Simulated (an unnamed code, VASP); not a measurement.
Two plane-wave programs on Ga2BAs3

```
Ga B As
1.0
     3.53865    0.00000    0.00000
     0.00000    3.53865    0.00000
     0.00000    0.00000   11.20517
Ga B As
2 1 3
Cartesian
  0.0000 0.0000 3.7363
  0.0000 0.0000 7.4689
  0.0000 0.0000 0.0000
  1.7693 1.7693 2.0026
  1.7693 1.7693 5.6026
  1.7693 1.7693 9.2026
```

Change from the starting cell: species swapped into the Pr3MgAl2 type (P4/mmm, No. 123).

Alike in both runs: task relaxation of cell and atoms; functional PBE; k mesh 6 × 6 × 2; occupations gaussian, width 0.1 eV; no spin polarisation.

|  | VASP | unnamed code |
| --- | --- | --- |
| version | VASP 6.6.1 | unnamed code |
| potentials or method | VASP PAW PBE potentials, release 64 (Ga_d, B, As) | scalar-relativistic, plane waves, PAW |
| plane-wave cutoff (eV) | 600 | 420 |
| valence electrons in the cell | 44 | 74 |

The unnamed code gave:

- gap on the k mesh at the Fermi level, each at its own relaxed structure (eV): none
- relaxed volume (Å³/atom): 18.39
- relaxed length of the cell vector where the two differ most in proportion (Å): 11.250

Which values does VASP return?

gap on the k mesh at the Fermi level, each at its own relaxed structure (eV): none; relaxed volume (Å³/atom): 18.37; relaxed length of the cell vector where the two differ most in proportion (Å): 11.221.

A gap of «none» marks a metal or a gap that the smearing closes. VASP's potentials hold 44 valence electrons a cell and the unnamed code's 74, so a difference there can come from the potentials and not from the codes.

Noted on VASP's run: the volume moved by over 15 %; too few bands were computed for a metal, which touches its energy and stress.

How long it took:

|  | VASP | unnamed code |
| --- | --- | --- |
| wall time | not given | 121 s |
| run on | 1 core | 1 thread |
| processor | Intel Xeon 6975P-C (Granite Rapids) | Intel Xeon at 2.7 GHz |
| launch command | `mpirun -np 1 vasp_std > vasp.out` | `dft run input.yaml --threads 1 --pin off --max-ram 2560MiB --backend cpu --events-out ev --progress --plain --runs-dir out` |

Each time is that of a single run on a shared host, so it is rough. The unnamed code's time covers its whole relaxation, of 11 steps. The unnamed code was a development build. These times show the scale of the cost.
